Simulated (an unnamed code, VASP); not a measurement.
# One calculation of ZrO2, two programs

```
Zr O
1.0
     3.59610    0.00000    0.00000
     0.00000    3.59610    0.00000
     0.00000    0.00000    5.17700
Zr O
2 4
Direct
  0.00485 0.99194 0.99140
  0.50329 0.49027 0.50483
  0.99845 0.50105 0.20430
  0.98925 0.49803 0.70203
  0.50418 0.00918 0.29938
  0.49999 0.00952 0.79806
```

Change from the starting cell: all atoms moved at random (sigma 0.03 Å a component).

Alike in both runs: task single point; functional PBE; k mesh 6 × 6 × 6; occupations gaussian, width 0.05 eV; no spin polarisation.

|  | VASP | unnamed code |
| --- | --- | --- |
| version | VASP 6.6.1 | unnamed code |
| potentials or method | VASP PAW PBE potentials, release 64 (Zr_sv, O) | scalar-relativistic, plane waves, PAW |
| plane-wave cutoff (eV) | 600 | 420 |
| valence electrons in the cell | 48 | 48 |

The unnamed code gave:

* gap on the k mesh at the Fermi level (eV): 3.82
* least direct gap on the mesh (eV): 3.92
* pressure (GPa): 6.2
* traceless stress, the component that is largest in VASP (GPa): -2.98
* rms of the force components (eV/Å): 0.567

Task: Estimate VASP's values.

Result: gap on the k mesh at the Fermi level (eV): 3.82; least direct gap on the mesh (eV): 3.92; pressure (GPa): 6.3; traceless stress, the component that is largest in VASP (GPa): -2.97; rms of the force components (eV/Å): 0.573.

Atom by atom the forces differ by 0.012 eV/Å (rms over components).

Time and hardware:

- unnamed code: 8 s of wall time on 2 threads of an Intel Xeon Platinum 8259CL (Skylake/Cascade Lake), started by `dft run input.yaml --threads 2 --pin off --max-ram 5120MiB --backend cpu --events-out ev --progress --plain --runs-dir out`.

Each run was timed once on a host shared with other jobs, which can slow it. A time includes anything else that the run computed. The unnamed code was a development build. These times show the scale of the cost.
